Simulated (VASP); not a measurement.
Set up this calculation in VASP 6.6.1, as the native input.

```yaml
Task: single point
Functional: PBE
Potentials_or_basis: VASP PAW PBE potentials, release 64 (Cd, S)
Cutoff: 400 eV
k_mesh: 1 × 1 × 1
Occupations: fermi-dirac, width 0.01 eV
Spin: no spin polarisation
Dipole_correction: no
Further_INCAR_settings: LREAL = Auto; ALGO = Normal; EDIFF = 1e-06; NBANDS = 162
```

The structure of Cd16S15 (a cell with a defect) lies in POSCAR:

```
Cd16S15
1.0
    8.3277842500     -0.0000000600      0.0000000000
   -4.1638920700      7.2120727400      0.0000000000
    0.0000000000      0.0000000000     13.5350132800
Cd S
16 15
Direct
    0.3213517748      0.1805453253      0.2359393326
    0.1666122879      0.3332935061      0.0411154380
    0.3318095401      0.1693264979      0.7579925330
    0.1670327930      0.3345014806      0.5006563244
    0.3231066135      0.6466827482      0.2369759773
    0.1625084837      0.8315476321     -0.0024754316
    0.3315266403      0.6634651635      0.7580669326
    0.1762954032      0.8396841281      0.4968273662
    0.8579516285      0.1801658273      0.2361550694
    0.6690357771      0.3383304811     -0.0022442534
    0.8371441763      0.1693387039      0.7580011772
    0.6623523354      0.3253625032      0.4965109277
    0.8338256193      0.6680497027      0.2567526849
    0.6686857013      0.8316563430     -0.0025126684
    0.8335019569      0.6673113574      0.7380676172
    0.6628460872      0.8395561523      0.4969126266
    0.3308148380      0.1709834418      0.4238125136
    0.3310437376      0.6625634810      0.4245953721
    0.3269378304      0.1738428140      0.9450951939
    0.1667912521      0.3339646031      0.6856339782
    0.1648383520      0.8337903993      0.1844621020
    0.3264186007      0.6532041744      0.9452216806
    0.1757773569      0.8385526919      0.6839119259
    0.8395698097      0.1709110674      0.4239715825
    0.6682089790      0.3370032621      0.1846587032
    0.8467903314      0.1739771763      0.9451325045
    0.6624302618      0.3252476957      0.6836334630
    0.8338037827      0.6680732743      0.4423154877
    0.6684557172      0.8337074870      0.1844313669
    0.8334582486      0.6673382568      0.9243316383
    0.6624017588      0.8385195571      0.6839878032
```

The input as run:

INCAR

```
PREC = Accurate ; ENCUT = 400
EDIFF = 1E-6 ; ISMEAR = -1
SIGMA = 0.01 ; LREAL = Auto
LASPH = T ; NELM = 120
ALGO = Normal ; ISIF = 2
LWAVE = F ; LCHARG = F
GGA = PE ; NBANDS = 162
GGA_COMPAT = F
```

KPOINTS

```
regular mesh
0
Gamma
  1 1 1
```

Potentials or basis: VASP PAW PBE potentials, release 64 (Cd, S).

The run is started by

```console
$ cat potpaw_PBE.64/Cd/POTCAR potpaw_PBE.64/S/POTCAR > POTCAR
$ mpirun -np 1 vasp_gam > vasp.out
```

It gave:

The pressure is 0.8 GPa, the largest force is 0.035 eV/Å and the band gap on the k mesh is 1.63 eV.

Caveat: the k points lie up to 0.87 Å⁻¹ apart, too coarse for converged energies, forces and pressures.

It took 5.7 min on 1 thread of Intel Xeon 8481C (shared host), peak memory 0.55 GiB.
